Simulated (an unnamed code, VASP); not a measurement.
# Two plane-wave programs on MoS3

```
CELL_PARAMETERS angstrom
4.68176 0.00000 0.00000
0.00000 4.68176 0.00000
0.00000 0.00000 4.68176
ATOMIC_POSITIONS crystal
Mo 0.00000 0.00000 0.00000
S 0.00000 0.00000 0.50000
S 0.00000 0.50000 0.00000
S 0.50000 0.00000 0.00000
```

Alike in both runs: functional PBE; k mesh 10 × 10 × 10; occupations gaussian, width 0.1 eV; no spin polarisation; Hubbard terms Mo d U = 4.38 eV.

The unnamed code relaxed the structure, and its values are those at the end. VASP's run is a single point on that final structure, the one shown.

|  | VASP | unnamed code |
| --- | --- | --- |
| version | VASP 6.6.1 | unnamed code |
| potentials or method | VASP PAW PBE potentials, release 64 (Mo_sv, S), cutoff 520 eV | scalar-relativistic, plane waves, PAW |
| valence electrons in the cell | 32 | 32 |

```tsv
	VASP	unnamed code	unnamed code less VASP
gap on the k mesh at the Fermi level (eV)	none	none	-
pressure (GPa)	1.1	0.0	-1.05
```

The programs project onto different local orbitals, so the same U acts differently, and such runs can settle in different states. A gap of «none» marks a metal or a gap that the smearing closes. The unnamed code's warnings: filled band counts differ across k points.

Run times:

|  | unnamed code | VASP |
| --- | --- | --- |
| wall time | 13 s | not given |
| run on | 1 thread | 1 core |
| processor | Intel Xeon Platinum 8559C (Emerald Rapids) | Intel Xeon Platinum 8488C (Sapphire Rapids) |
| launch command | `dft run input.yaml --threads 1 --pin off --max-ram 2560MiB --backend cpu --events-out ev --progress --plain --runs-dir out` | `mpirun -np 1 vasp_std > vasp.out` |

Each time is that of a single run on a shared host, so it is rough. The unnamed code's time covers its whole relaxation, of 3 steps. The unnamed code was a development build.
